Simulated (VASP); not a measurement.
Input of a VASP 6.6.1 run:

File INCAR:

```
  PREC = Accurate
  ENCUT = 500
  EDIFF = 1E-6
  ISMEAR = 0
  SIGMA = 0.02
  LREAL = False
  LASPH = True
  NELM = 120
  ALGO = Normal
  ISIF = 2
  LWAVE = False
  LCHARG = False
  GGA = PE
  NBANDS = 56
  GGA_COMPAT = False
  KPAR = 4
```

The input KPOINTS:

```
Automatic mesh
0
Gamma
  6 6 4
```

POSCAR

```
Pd3PtSe8
1.0
    5.7653832352      0.0014953256     -0.0029694778
   -0.0032400044      5.9240479798     -0.0078147669
   -0.0517600595     -0.0447573403      8.9591818463
Pd Pt Se
3 1 8
Direct
    0.0000000000      0.0000000000      0.0000000000
    0.5000000000      0.0000000000      0.5000000000
    0.5000000000      0.5000000000      0.0000000000
    0.0000000000      0.5000000000      0.5000000000
    0.1115432996      0.8791410906      0.5831216293
    0.3896674068      0.1205452914      0.0825782488
    0.6127731889      0.6191717009      0.4175793506
    0.8881470030      0.3795359641      0.9174615464
    0.8884567004      0.1208589094      0.4168783707
    0.6103325932      0.8794547086      0.9174217512
    0.3872268111      0.3808282991      0.5824206494
    0.1118529970      0.6204640359      0.0825384536
```

Potentials or basis: VASP PAW PBE potentials, release 64 (Pd, Pt, Se).

The run is started by

```sh
$ cat potpaw_PBE.64/Pd/POTCAR potpaw_PBE.64/Pt/POTCAR potpaw_PBE.64/Se/POTCAR > POTCAR
$ mpirun -np 4 vasp_std > vasp.out
```

Task: Predict the pressure.

Result: 0.1 GPa.

Task: Predict the largest force.

Result: 0.021 eV/Å.

Forces in eV/Å, atoms in the order of the input:
```
Pd   0.000  0.000  0.000
Pd   0.000  0.000  0.000
Pd   0.000  0.000  0.000
Pt   0.000  0.000  0.000
Se   0.005 -0.005  0.014
Se  -0.007  0.006  0.015
Se   0.009  0.008 -0.017
Se  -0.009 -0.010 -0.017
Se  -0.005  0.005 -0.014
Se   0.007 -0.006 -0.015
Se  -0.009 -0.008  0.017
Se   0.009  0.010  0.017
```

Timing: a run of the PBE single point behind this (12 atoms in its input) needed 3.2 min (wall time) on 4 MPI ranks of AMD EPYC 9R45 (Zen 5). The host was shared with other jobs.
